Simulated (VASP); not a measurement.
# TiAu (Pm-3m) in VASP: further runs

Runs on TiAu. Level: LDA. Tasks: vibrations by perturbation theory.

Everything below comes from runs of VASP 6.6.1. Logs are shortened: lines on timing, memory, paths and dates and some standing lists are left out, and cuts for length are marked.

### 1 The cell of the first run

Symmetry: Pm-3m, No. 221, cubic system. Conventional cell: a = 3.174 Å, b = 3.174 Å, c = 3.174 Å, α = 90.00°, β = 90.00°, γ = 90.00°. Ti (site symmetry m-3m) has 8 Au at 2.75 Å and 6 Ti at 3.17 Å within 3.6 Å. Au (site symmetry m-3m) has 8 Ti at 2.75 Å and 6 Au at 3.17 Å within 3.6 Å.

### 2 Vibrations by perturbation theory, LDA

Contents of INCAR:

```
SYSTEM = TiAu
  PREC = Accurate
  ENCUT = 520
  EDIFF = 1E-8
  ISMEAR = -1
  SIGMA = 0.15
  LREAL = .FALSE.
  LASPH = .TRUE.
  NELM = 60
  ALGO = Normal
  ISIF = 2
  LWAVE = .FALSE.
  LCHARG = .FALSE.
  GGA = CA
  IBRION = 8
  NSW = 1
```

Contents of KPOINTS:

```
Automatic mesh
0
G
  14 14 14
  0 0 0
```

Contents of POSCAR:

```
TiAu
1.0
    3.1735990946      0.0000000000      0.0000000000
    0.0000000000      3.1735990946      0.0000000000
    0.0000000000      0.0000000000      3.1735990946
Ti Au
1 1
Direct
    0.5000000000      0.5000000000      0.5000000000
    0.0000000000      0.0000000000      0.0000000000
```

Potentials or basis: VASP PAW LDA potentials, release 64 (Ti_sv, Au).

Started as:

```console
cat potpaw_LDA.64/Ti_sv/POTCAR potpaw_LDA.64/Au/POTCAR > POTCAR
mpirun -np 1 vasp_std > vasp.out
```

OUTCAR:

```text
SYSTEM = TiAu
   PREC = Accurate
   ENCUT = 520
   EDIFF = 1E-8
   ISMEAR = -1
   LREAL = .FALSE.
   LASPH = .TRUE.
   NELM = 60
   ISIF = 2
   GGA = CA
   IBRION = 8
   NSW = 1

 ion  position               nearest neighbor table
   1  0.500  0.500  0.500-   2 2.75   2 2.75   2 2.75   2 2.75   2 2.75   2 2.75   2 2.75   2 2.75

   2  0.000  0.000  0.000-   1 2.75   1 2.75   1 2.75   1 2.75   1 2.75   1 2.75   1 2.75   1 2.75

  LATTYP: Found a simple cubic cell.
 ALAT       =     3.1735990946

  Lattice vectors:

 A1 = (   3.1735990946,   0.0000000000,   0.0000000000)
 A2 = (   0.0000000000,   3.1735990946,   0.0000000000)
 A3 = (   0.0000000000,   0.0000000000,   3.1735990946)

Analysis of symmetry for initial positions (statically):
=====================================================================
 Subroutine PRICEL returns:
 Original cell was already a primitive cell.

 Routine SETGRP: Setting up the symmetry group for a
 simple cubic supercell.

 Subroutine GETGRP returns: Found 48 space group operations
 (whereof 48 operations were pure point group operations)
 out of a pool of 48 trial point group operations.

The static configuration has the point symmetry O_h .

Analysis of symmetry for dynamics (positions and initial velocities):
=====================================================================
 Subroutine PRICEL returns:
 Original cell was already a primitive cell.

 Routine SETGRP: Setting up the symmetry group for a
 simple cubic supercell.

 Subroutine GETGRP returns: Found 48 space group operations
 (whereof 48 operations were pure point group operations)
 out of a pool of 48 trial point group operations.

The dynamic configuration has the point symmetry O_h .

 Subroutine INISYM returns: Found 48 space group operations
 (whereof 48 operations are pure point group operations),
 and found     1 'primitive' translations

----------------------------------------------------------------------------------------

                                     Primitive cell

  volume of cell :      31.9636

  direct lattice vectors                    reciprocal lattice vectors
     3.173599095  0.000000000  0.000000000     0.315099661  0.000000000  0.000000000
     0.000000000  3.173599095  0.000000000     0.000000000  0.315099661  0.000000000
     0.000000000  0.000000000  3.173599095     0.000000000  0.000000000  0.315099661

  length of vectors
     3.173599095  3.173599095  3.173599095     0.315099661  0.315099661  0.315099661

  position of ions in fractional coordinates (direct lattice)
     0.500000000  0.500000000  0.500000000
     0.000000000  0.000000000  0.000000000

  ion indices of the primitive-cell ions
   primitive index   ion index
                 1           1
                 2           2

----------------------------------------------------------------------------------------

 KPOINTS: Automatic mesh

Automatic generation of k-mesh.
 Grid dimensions read from file:
 generate k-points for:   14   14   14

 Generating k-lattice:

  Cartesian coordinates                     Fractional coordinates (reciprocal lattice)
     0.022507119  0.000000000  0.000000000     0.071428571  0.000000000  0.000000000
     0.000000000  0.022507119  0.000000000     0.000000000  0.071428571  0.000000000
     0.000000000  0.000000000  0.022507119     0.000000000  0.000000000  0.071428571

  Length of vectors
     0.022507119  0.022507119  0.022507119

  Shift w.r.t. Gamma in fractional coordinates (k-lattice)
     0.000000000  0.000000000  0.000000000

 Subroutine IBZKPT returns following result:
 ===========================================

 Found    120 irreducible k-points:

[... 76 lines left out ...]
 non-spin polarized calculation
  energy-cutoff  :      520.00
  volume of cell :       31.96
 maximum number of plane-waves:       912
 NGX is ok and might be reduce to    24

--------------------------------------- Ionic step        1  -------------------------------------------

 number of electron      22.9999998 magnetization

 Free energy of the ion-electron system (eV)
  ---------------------------------------------------
  ext. energy  EPLUGINS =         0.00000000
  ---------------------------------------------------
  free energy    TOTEN  =       -13.78243853 eV

  energy without entropy =      -13.56257722  energy(sigma->0) =      -13.67250788

 E-fermi :  10.1632     XC(G=0): -12.7921

 val. band max:       10.1531365832   @ k =   0.4286   0.2143   0.2143
 cond. band min:      10.1633056316   @ k =   0.2857   0.1429   0.1429
 fundamental gap:      0.0101690485
 Fermi energy:        10.1632030262

 k-point     1 :       0.0000    0.0000    0.0000
  band No.  band energies     occupation
      1     -46.4415      2.00000
      2     -23.0031      2.00000
      3     -23.0031      2.00000
      4     -23.0031      2.00000
      5       1.0266      2.00000
      6       3.4119      2.00000
      7       3.4119      2.00000
      8       5.5389      2.00000
      9       5.5389      2.00000
     10       5.5389      2.00000
     11      10.4958      0.19640
     12      10.4958      0.19640
     13      12.3459      0.00000
     14      12.3459      0.00000
[... 401 lines left out ...]
      2     -23.1395      2.00000
      3     -23.0585      2.00000
      4     -22.9890      2.00000
      5       3.2079      2.00000
      6       4.1090      2.00000
      7       4.6926      2.00000
      8       4.9849      2.00000
      9       5.3761      2.00000
     10       5.7349      2.00000
     11       9.3894      1.98857
     12      10.0772      1.27894
     13      10.6880      0.05870
     14      11.1141      0.00352
     15      12.1567      0.00000

 [... further k-points ...]
[... 5 lines left out ...]
  --------------------------------------------------------------------------------------
  -------------------------------------------------------------------------------------
  Total        0.6783227      0.6783227      0.6783227     -0.0000000     -0.0000000     -0.0000000
  in kB       34.0009263     34.0009263     34.0009263     -0.0000000     -0.0000000     -0.0000000
  external PRESSURE =      34.0009263 kB  Pullay stress =       0.0000000 kB

 VOLUME and BASIS-vectors are now :
 -----------------------------------------------------------------------------
  energy-cutoff  :      520.00
  volume of cell :       31.96
      direct lattice vectors                 reciprocal lattice vectors
     3.173599095  0.000000000  0.000000000     0.315099661  0.000000000  0.000000000
     0.000000000  3.173599095  0.000000000     0.000000000  0.315099661  0.000000000
     0.000000000  0.000000000  3.173599095     0.000000000  0.000000000  0.315099661

 POSITION                                       TOTAL-FORCE (eV/Angst)
 -----------------------------------------------------------------------------------
      1.58680      1.58680      1.58680         0.000000      0.000000      0.000000
      0.00000      0.00000      0.00000         0.000000      0.000000      0.000000
 -----------------------------------------------------------------------------------
    total drift:                                0.000000      0.000000     -0.000000

  FREE ENERGIE OF THE ION-ELECTRON SYSTEM (eV)
  ---------------------------------------------------
  free  energy   TOTEN  =       -13.7824385300 eV

  energy  without entropy=      -13.5625772206  energy(sigma->0) =      -13.67250788

[... ionic steps 2 to 3 ...]

--------------------------------------- Ionic step        4  -------------------------------------------

------------------------ aborting loop because EDIFF is reached ----------------------------------------

[... ionic steps 5 to 6 ...]

--------------------------------------- Ionic step        7  -------------------------------------------

 Free energy of the ion-electron system (eV)
  ---------------------------------------------------
  ---------------------------------------------------
  free energy    TOTEN  =        -0.28203914 eV

  energy without entropy =       -0.28203902

------------------------ aborting loop because EDIFF is reached ----------------------------------------

 INTERNAL STRAIN TENSOR  FOR ION    2  DIRECTION 1   (eV/Angst):
 -----------------------------------------------------------------------------
     0.04787  0.00000 -0.00000
     0.00000  0.00024 -0.00000
     0.00000 -0.00000  0.00024

 INTERNAL STRAIN TENSOR FOR ION    2 for displacements in x,y,z  (eV/Angst):
          X           Y           Z          XY          YZ          ZX
  --------------------------------------------------------------------------------
  x     0.00000     0.00000     0.00000     0.00000     0.00000     0.00000
  y     0.00000     0.00000     0.00000     0.00000     0.00000     0.00000
  z     0.00000     0.00000     0.00000     0.00000     0.00000     0.00000

 SECOND DERIVATIVES (NOT SYMMETRIZED)
 ------------------------------------
               1X          1Y          1Z          2X          2Y          2Z
  1X    -3.598193    0.000000    0.000000    3.598193   -0.000000    0.000000
  1Y     0.000000   -3.598193    0.000000    0.000000    3.598193   -0.000000
  1Z     0.000000    0.000000   -3.598193   -0.000000    0.000000    3.598193
  2X     3.594766   -0.000000   -0.000000   -3.594766    0.000000    0.000000
  2Y    -0.000000    3.594766    0.000000    0.000000   -3.594766   -0.000000
  2Z     0.000000    0.000000    3.594766   -0.000000   -0.000000   -3.594766

 Eigenvectors and eigenvalues of the dynamical matrix
 ----------------------------------------------------

   1 f  =    4.777782 THz    30.019690 2PiTHz  159.369656 cm-1    19.759310 meV
             X         Y         Z           dx          dy          dz
      1.586800  1.586800  1.586800    -0.000007    0.896994   -0.000000
      0.000000  0.000000  0.000000     0.000003   -0.442043    0.000000
[... 21 lines left out ...]
   6 f/i=    0.000903 THz     0.005672 2PiTHz    0.030110 cm-1     0.003733 meV
             X         Y         Z           dx          dy          dz
      1.586800  1.586800  1.586800     0.028374   -0.441131    0.000000
      0.000000  0.000000  0.000000     0.057576   -0.895144    0.000000

--------------------------------------------------------------------------------------------------------

 ELASTIC MODULI CONTR FROM IONIC RELAXATION (kBar)
 Direction    XX          YY          ZZ          XY          YZ          ZX
 --------------------------------------------------------------------------------
 XX           0.0000      0.0000      0.0000      0.0000      0.0000      0.0000
 YY           0.0000      0.0000      0.0000      0.0000      0.0000      0.0000
 ZZ           0.0000      0.0000      0.0000      0.0000      0.0000      0.0000
 XY           0.0000      0.0000      0.0000      0.0000      0.0000      0.0000
 YZ           0.0000      0.0000      0.0000      0.0000      0.0000      0.0000
 ZX           0.0000      0.0000      0.0000      0.0000      0.0000      0.0000
 --------------------------------------------------------------------------------
```

Wall time 2.8 min (1 thread of Intel Xeon 6975P-C (Granite Rapids), shared host); peak memory 0.41 GiB.

Results:

| Quantity | Value |
| --- | --- |
| Highest phonon frequency at Γ | 159 cm⁻¹ |

Phonon frequencies in cm⁻¹ (negative: imaginary):
```csv
q point,frequencies
"(0.000, 0.000, 0.000)",0 0 0 159 159 159
```

Caveat: the cell stands under pressure or tension, which shifts response properties; spin-orbit coupling is left out, which moves the levels of the heavy elements.

### 3 Vibrations by perturbation theory, LDA

This run uses another cell than the first one, of 16.26 Å³/atom.

Contents of INCAR:

```
  ALGO = Fast
  EDIFF = 1E-8
  ENCUT = 520
  GGA = CA
  IBRION = 8
  ISIF = 2
  ISMEAR = -1
  LASPH = True
  LCHARG = True
  LREAL = False
  LWAVE = False
  NELM = 80
  NSW = 1
  PREC = Accurate
  SIGMA = 0.15
```

Contents of KPOINTS:

```
k-points
0
Gamma
  14 14 14
```

Contents of POSCAR:

```
TiAu
1.0
    3.1915999563      0.0000000000      0.0000000000
    0.0000000000      3.1915999563      0.0000000000
    0.0000000000      0.0000000000      3.1915999563
Ti Au
1 1
Direct
    0.5000000000      0.5000000000      0.5000000000
    0.0000000000      0.0000000000      0.0000000000
```

Potentials or basis: VASP PAW LDA potentials, release 64 (Ti_sv, Au).

Started as:

```console
cat potpaw_LDA.64/Ti_sv/POTCAR potpaw_LDA.64/Au/POTCAR > POTCAR
mpirun -np 1 vasp_std > vasp.out
```

OUTCAR:

```text
EDIFF = 1E-8
   ENCUT = 520
   GGA = CA
   IBRION = 8
   ISIF = 2
   ISMEAR = -1
   LASPH = True
   LREAL = False
   NELM = 80
   NSW = 1
   PREC = Accurate

 ion  position               nearest neighbor table
   1  0.500  0.500  0.500-   2 2.76   2 2.76   2 2.76   2 2.76   2 2.76   2 2.76   2 2.76   2 2.76

   2  0.000  0.000  0.000-   1 2.76   1 2.76   1 2.76   1 2.76   1 2.76   1 2.76   1 2.76   1 2.76

  LATTYP: Found a simple cubic cell.
 ALAT       =     3.1915999563

  Lattice vectors:

[... 688 lines left out ...]
               1X          1Y          1Z          2X          2Y          2Z
  1X    -3.229655    0.000000   -0.000000    3.229655   -0.000000    0.000000
  1Y    -0.000000   -3.229655    0.000000    0.000000    3.229655   -0.000000
  1Z     0.000000    0.000000   -3.229655   -0.000000   -0.000000    3.229655
  2X     3.213905    0.000000   -0.000000   -3.213905   -0.000000    0.000000
  2Y     0.000000    3.213905   -0.000000   -0.000000   -3.213905    0.000000
  2Z     0.000000    0.000000    3.213905    0.000000   -0.000000   -3.213905

 Eigenvectors and eigenvalues of the dynamical matrix
 ----------------------------------------------------

   1 f  =    4.524761 THz    28.429911 2PiTHz  150.929775 cm-1    18.712899 meV
             X         Y         Z           dx          dy          dz
      1.595800  1.595800  1.595800     0.897338    0.000000   -0.000000
      0.000000  0.000000  0.000000    -0.441344   -0.000000    0.000000
[... 21 lines left out ...]
   6 f/i=    0.004380 THz     0.027521 2PiTHz    0.146104 cm-1     0.018115 meV
             X         Y         Z           dx          dy          dz
      1.595800  1.595800  1.595800    -0.000000    0.000000   -0.441344
      0.000000  0.000000  0.000000    -0.000000    0.000000   -0.897338

--------------------------------------------------------------------------------------------------------

 ELASTIC MODULI CONTR FROM IONIC RELAXATION (kBar)
 Direction    XX          YY          ZZ          XY          YZ          ZX
 --------------------------------------------------------------------------------
 XX           0.0000      0.0000      0.0000      0.0000      0.0000      0.0000
 YY           0.0000      0.0000      0.0000      0.0000      0.0000      0.0000
 ZZ           0.0000      0.0000      0.0000      0.0000      0.0000      0.0000
 XY           0.0000      0.0000      0.0000      0.0000      0.0000      0.0000
 YZ           0.0000      0.0000      0.0000      0.0000      0.0000      0.0000
 ZX           0.0000      0.0000      0.0000      0.0000      0.0000      0.0000
 --------------------------------------------------------------------------------
```

OSZICAR:

```text
N       E                     dE             d eps       ncg     rms          rms(c)
DAV:   1     0.200200631886E+03    0.20020E+03   -0.12150E+04  3640   0.170E+03
DAV:   2    -0.498711595294E+00   -0.20070E+03   -0.19827E+03  3903   0.434E+02
[... 126 lines left out ...]
RMM:  15    -0.282389607084E+00    0.13117E-07   -0.31197E-07 19957   0.226E-04    0.695E-06
RMM:  16    -0.282389570345E+00    0.36740E-07   -0.12506E-07 19538   0.177E-04    0.702E-06
RMM:  17    -0.282389642913E+00   -0.72568E-07   -0.14128E-07 18873   0.156E-04    0.360E-06
RMM:  18    -0.282389617059E+00    0.25854E-07   -0.85265E-08 19573   0.130E-04    0.505E-06
RMM:  19    -0.282389622321E+00   -0.52623E-08   -0.10492E-07 20690   0.113E-04    0.468E-06
RMM:  20    -0.282389617272E+00    0.50492E-08   -0.49863E-08 19455   0.105E-04    0.755E-06
 Linear response finished
```

Run time: 5.4 min. Hardware: 1 thread of Intel Xeon 6975P-C (Granite Rapids), shared host; peak memory 0.42 GiB.

What came out:

```
Highest phonon frequency at Γ : 151 cm⁻¹
```

Phonon frequencies in cm⁻¹ (negative: imaginary):
| q point | frequencies |
| --- | --- |
| (0.000, 0.000, 0.000) | 0 0 0 151 151 151 |

Caveat: spin-orbit coupling is left out, which moves the levels of the heavy elements.

### 4 Vibrations by perturbation theory, LDA (16.58 Å³/atom)

This run uses another cell than the first one, of 16.58 Å³/atom.

Contents of INCAR:

```
PREC = Accurate
ENCUT = 520
EDIFF = 1E-8
ISMEAR = -1
SIGMA = 0.15
LREAL = False
LASPH = True
NELM = 80
ALGO = Normal
ISIF = 2
LWAVE = False
LCHARG = False
GGA = CA
IBRION = 8
NSW = 1
```

Contents of KPOINTS:

```
regular mesh
0
Gamma
  14 14 14
```

Contents of POSCAR:

```
TiAu
1.0
    3.2127369959      0.0000000000      0.0000000000
    0.0000000000      3.2127369959      0.0000000000
    0.0000000000      0.0000000000      3.2127369959
Ti Au
1 1
Direct
    0.5000000000      0.5000000000      0.5000000000
    0.0000000000      0.0000000000      0.0000000000
```

Potentials or basis: VASP PAW LDA potentials, release 64 (Ti_sv, Au).

Started as:

```console
cat potpaw_LDA.64/Ti_sv/POTCAR potpaw_LDA.64/Au/POTCAR > POTCAR
mpirun -np 1 vasp_std > vasp.out
```

OUTCAR:

```text
PREC = Accurate
   ENCUT = 520
   EDIFF = 1E-8
   ISMEAR = -1
   LREAL = False
   LASPH = True
   NELM = 80
   ISIF = 2
   GGA = CA
   IBRION = 8
   NSW = 1

 ion  position               nearest neighbor table
   1  0.500  0.500  0.500-   2 2.78   2 2.78   2 2.78   2 2.78   2 2.78   2 2.78   2 2.78   2 2.78

   2  0.000  0.000  0.000-   1 2.78   1 2.78   1 2.78   1 2.78   1 2.78   1 2.78   1 2.78   1 2.78

  LATTYP: Found a simple cubic cell.
 ALAT       =     3.2127369959

  Lattice vectors:
[... 688 lines left out ...]
               1X          1Y          1Z          2X          2Y          2Z
  1X    -2.809531   -0.000000   -0.000000    2.809531    0.000000    0.000000
  1Y    -0.000000   -2.809531   -0.000000    0.000000    2.809531    0.000000
  1Z    -0.000000   -0.000000   -2.809531    0.000000    0.000000    2.809531
  2X     2.810223    0.000000    0.000000   -2.810223   -0.000000    0.000000
  2Y     0.000000    2.810223    0.000000    0.000000   -2.810223   -0.000000
  2Z     0.000000    0.000000    2.810223   -0.000000    0.000000   -2.810223

 Eigenvectors and eigenvalues of the dynamical matrix
 ----------------------------------------------------

   1 f  =    4.222327 THz    26.529665 2PiTHz  140.841679 cm-1    17.462135 meV
             X         Y         Z           dx          dy          dz
      1.606368  1.606368  1.606368     0.000000    0.896889   -0.000000
      0.000000  0.000000  0.000000    -0.000000   -0.442256    0.000000
[... 21 lines left out ...]
   6 f/i=    0.000206 THz     0.001296 2PiTHz    0.006879 cm-1     0.000853 meV
             X         Y         Z           dx          dy          dz
      1.606368  1.606368  1.606368    -0.008259    0.442179   -0.000000
      0.000000  0.000000  0.000000    -0.016749    0.896733    0.000000

--------------------------------------------------------------------------------------------------------

 ELASTIC MODULI CONTR FROM IONIC RELAXATION (kBar)
 Direction    XX          YY          ZZ          XY          YZ          ZX
 --------------------------------------------------------------------------------
 XX           0.0000      0.0000      0.0000      0.0000      0.0000      0.0000
 YY           0.0000      0.0000      0.0000      0.0000      0.0000      0.0000
 ZZ           0.0000      0.0000      0.0000      0.0000      0.0000      0.0000
 XY           0.0000      0.0000      0.0000      0.0000      0.0000      0.0000
 YZ           0.0000      0.0000      0.0000      0.0000      0.0000      0.0000
 ZX           0.0000      0.0000      0.0000      0.0000      0.0000      0.0000
 --------------------------------------------------------------------------------
```

Run time: 3.4 min. Hardware: 1 thread of Intel Xeon 6975P-C (Granite Rapids), shared host; peak memory 0.41 GiB.

What came out:

```
Highest phonon frequency at Γ : 141 cm⁻¹
```

Phonon frequencies in cm⁻¹ (negative: imaginary):
| q point | frequencies |
| --- | --- |
| (0.000, 0.000, 0.000) | 0 0 0 141 141 141 |

Caveat: the cell stands under pressure or tension, which shifts response properties; spin-orbit coupling is left out, which moves the levels of the heavy elements.
